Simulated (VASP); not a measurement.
Set up this calculation in VASP 6.6.1, as the native input.

- Task: relaxation of cell and atoms
- Functional: PBE
- Potentials or basis: VASP PAW PBE potentials, release 64 (Dy_3, H), 4f in core
- Cutoff: 500 eV
- k mesh: 4 × 4 × 4
- Occupations: gaussian, width 0.2 eV
- Spin: no spin polarisation
- Dipole correction: no
- Further INCAR settings: ALGO = Normal; EDIFF = 1e-07; IBRION = 2; EDIFFG = -0.08; NSW = 36; ISIF = 3

The structure of Dy2H lies in POSCAR:

```
Dy2H
1.0
    0.0000000000      3.8721134800      3.8721134800
    3.8721134800      0.0000000000      3.8721134800
    3.8721134800      3.8721134800      0.0000000000
Dy H
4 2
Direct
    0.1250000000      0.1250000000      0.1250000000
    0.6250000000      0.1250000000      0.1250000000
    0.1250000000      0.1250000000      0.6250000000
    0.1250000000      0.6250000000      0.1250000000
    0.5000000000      0.5000000000      0.5000000000
    0.7500000000      0.7500000000      0.7500000000
```

The cell was generated, and may not be a known phase.

One way to write it, as run:

INCAR

```
SYSTEM = Dy2H
PREC = Accurate ; ENCUT = 500
EDIFF = 1E-7 ; ISMEAR = 0
SIGMA = 0.2 ; LREAL = .False.
LASPH = .True. ; NELM = 200
ALGO = Normal ; ISIF = 3
LWAVE = .False. ; LCHARG = .False.
GGA = PE ; IBRION = 2
NSW = 36 ; EDIFFG = -0.08
GGA_COMPAT = .False. ; NELMIN = 4
LMAXMIX = 6
```

KPOINTS

```
Automatic mesh
0
Gamma
  4 4 4
  0 0 0
```

Potentials or basis: VASP PAW PBE potentials, release 64 (Dy_3, H), 4f in core.

The run is started by

```sh
$ cat potpaw_PBE.64/Dy_3/POTCAR potpaw_PBE.64/H/POTCAR > POTCAR
$ mpirun -np 1 vasp_std > vasp.out
```

Results of the run:

The relaxed volume is 31.55 Å³/atom and the relaxed cell is a = 6.445 Å, b = 6.445 Å, c = 6.445 Å, α = 60.00°, β = 60.00°, γ = 60.00°. The space group after relaxing (to 0.1 Å) is Fd-3m (No. 227). The energy gained by relaxing is 530.5 meV/atom. The ionic steps are 5, the pressure after relaxing is -0.2 GPa and the band gap on the k mesh is zero (bands 19 and 20 overlap by 0.73 eV).

Caveat: the volume moved by over 15 % at a fixed basis, so the end points are rough; the highest band is partly filled, so the run has too few bands; spin-orbit coupling is left out, which moves the levels of the heavy elements; the 4f electrons are frozen in the core, so they carry no moment and show no levels.

Run time: 3.6 min on 1 thread of Intel(R) Xeon(R) Platinum 8259CL CPU @ 2.50GHz (Skylake/Cascade Lake), with other jobs on the host, peak memory 0.25 GiB.
